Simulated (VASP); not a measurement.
Cu12O: single point with PBE

The system is Cu12O, a slab with vacuum.

```
Cu O
1.0
     5.13195    0.00000    0.00000
     0.00000    5.13195    0.00000
     0.00000    0.00000   19.02793
Cu O
12 1
Direct
  0.25000 0.25000 0.21022
  0.25000 0.75000 0.21022
  0.75000 0.25000 0.21022
  0.75000 0.75000 0.21022
  0.00000 0.00000 0.30292
  0.00000 0.50000 0.30292
  0.50000 0.00000 0.30292
  0.50000 0.50000 0.30292
  0.25000 0.25000 0.39563
  0.25000 0.75000 0.39563
  0.75000 0.25000 0.39563
  0.75000 0.75000 0.39563
  0.25000 0.41667 0.47343
```

* Program: VASP 6.6.1
* Task: single point
* Functional: PBE
* Potentials or basis: VASP PAW PBE potentials, release 64 (Cu, O)
* Cutoff: 520 eV
* k mesh: 5 × 5 × 1
* Occupations: gaussian, width 0.1 eV
* Spin: no spin polarisation

The largest force is 1.789 eV/Å and the band gap on the k mesh is zero (bands 69 and 70 overlap by 0.62 eV).

Forces in eV/Å, atoms in the order of the input:
```
Cu   0.000  0.011 -0.023
Cu   0.000 -0.010 -0.057
Cu   0.000 -0.031 -0.025
Cu   0.000  0.031 -0.040
Cu   0.076 -0.008 -0.027
Cu  -0.113  0.005 -0.192
Cu  -0.076 -0.008 -0.027
Cu   0.113  0.005 -0.192
Cu   0.000 -1.242 -0.670
Cu   0.000 -0.565  1.002
Cu   0.000 -0.023  0.125
Cu   0.000  0.055 -0.054
O    0.000  1.780  0.180
```

Levels at points of the mesh, in eV from the Fermi level:
| k point | band 67 | band 68 | band 69 | band 70 | band 71 | band 72 |
| --- | --- | --- | --- | --- | --- | --- |
| (0.00, 0.00, 0.00) | -0.31 | -0.23 | -0.17 | -0.07 | -0.07 | 0.84 |

Wall time 14 min on 1 thread of Intel(R) Xeon(R) 6975P-C (Granite Rapids), on a shared host, peak memory 0.64 GiB.

With open d or f shells a metallic result of PBE can be an artefact of self-interaction; +U or a hybrid may open a gap.
